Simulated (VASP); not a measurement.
Here is a VASP 6.6.1 calculation.

Contents of INCAR:

```
SYSTEM = BiS4
PREC = Accurate ; ENCUT = 520
EDIFF = 1E-6 ; ISMEAR = 0
SIGMA = 0.1 ; LREAL = .FALSE.
LASPH = .TRUE. ; NELM = 60
ALGO = Fast ; ISIF = 2
LWAVE = .FALSE. ; LCHARG = .FALSE.
GGA = PE ; NBANDS = 28
```

Contents of KPOINTS:

```
Automatic mesh
0
G
  6 6 10
  0 0 0
```

POSCAR

```
BiS4
1.0
    6.3900685483      0.0000000000      0.0000000000
    0.0000000000      6.3900685483      0.0000000000
    0.0000000000      0.0000000000      4.0344374788
Bi S
1 4
Direct
    0.0000000000      0.0000000000      0.5000000000
    0.6586424471      0.0000000000      0.0000000000
    0.3413575529      0.0000000000      0.0000000000
    0.0000000000      0.6586424471      0.0000000000
    0.0000000000      0.3413575529      0.0000000000
```

Potentials or basis: VASP PAW PBE potentials, release 64 (Bi_d, S).

The run is started by

```sh
$ cat potpaw_PBE.64/Bi_d/POTCAR potpaw_PBE.64/S/POTCAR > POTCAR
$ mpirun -np 1 vasp_std > vasp.out
```

(1) Predict the pressure.

(2) What does it give for the largest force?

(3) What does it give for the band gap on the k mesh?

Answers

(1) -0.2 GPa.

(2) 0.139 eV/Å.

(3) zero (an odd number of electrons rules out a gap without spin polarisation).

Caveat: spin-orbit coupling is left out, which moves the levels of the heavy elements; an odd number of electrons without spin polarisation forces a metal; a magnetic or distorted state may lie lower.

Cost: the PBE single point behind this (5 atoms in its input) took 4.9 min of wall time on one MPI rank of virtual AMD Turin. The host was shared with other jobs, which can slow a run.
